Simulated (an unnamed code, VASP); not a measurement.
## AsPt4 in VASP and in the unnamed code

```
As Pt
1.0
    -2.14375    2.14375    4.19752
     2.14375   -2.14375    4.19752
     2.14375    2.14375   -4.19752
As Pt
1 4
Cartesian
  0.0000 0.0000 0.0000
  0.0000 0.0000 1.9896
  0.0000 0.0000 6.4054
  0.0000 2.1438 0.0000
  2.1438 0.0000 0.0000
```

Change from the starting cell: species swapped into the SnF4 type (I4/mmm, No. 139).

Alike in both runs: task relaxation of cell and atoms; functional PBE; k mesh 6 × 6 × 6; occupations gaussian, width 0.1 eV; no spin polarisation.

|  | VASP | unnamed code |
| --- | --- | --- |
| version | VASP 6.6.1 | unnamed code |
| potentials or method | VASP PAW PBE potentials, release 64 (As, Pt) | scalar-relativistic, plane waves, PAW |
| plane-wave cutoff (eV) | 600 | 420 |
| valence electrons in the cell | 45 | 87 |

|  | VASP | unnamed code | unnamed code less VASP |
| --- | --- | --- | --- |
| gap on the k mesh at the Fermi level, each at its own relaxed structure (eV) | none | none | - |
| relaxed volume (Å³/atom) | 17.68 | 17.65 | -0.022 |
| relaxed length of the cell vector where the two differ most in proportion (Å) | 5.102 | 5.100 | -0.0023 |

A gap of «none» marks a metal or a gap that the smearing closes. VASP's potentials hold 45 valence electrons a cell and the unnamed code's 87, so a difference there can come from the potentials and not from the codes.

Spin-orbit coupling is off throughout.

Run times:

- unnamed code: 100 s of wall time on 1 thread of an Intel Xeon at 2.7 GHz, started by `dft run input.yaml --threads 1 --pin off --max-ram 2560MiB --backend cpu --events-out ev --progress --plain --runs-dir out`.

Each time is that of a single run on a host shared with other jobs, which can slow it. The unnamed code's time covers its whole relaxation, of 10 steps. The unnamed code was a development build. These times show the scale of the cost.
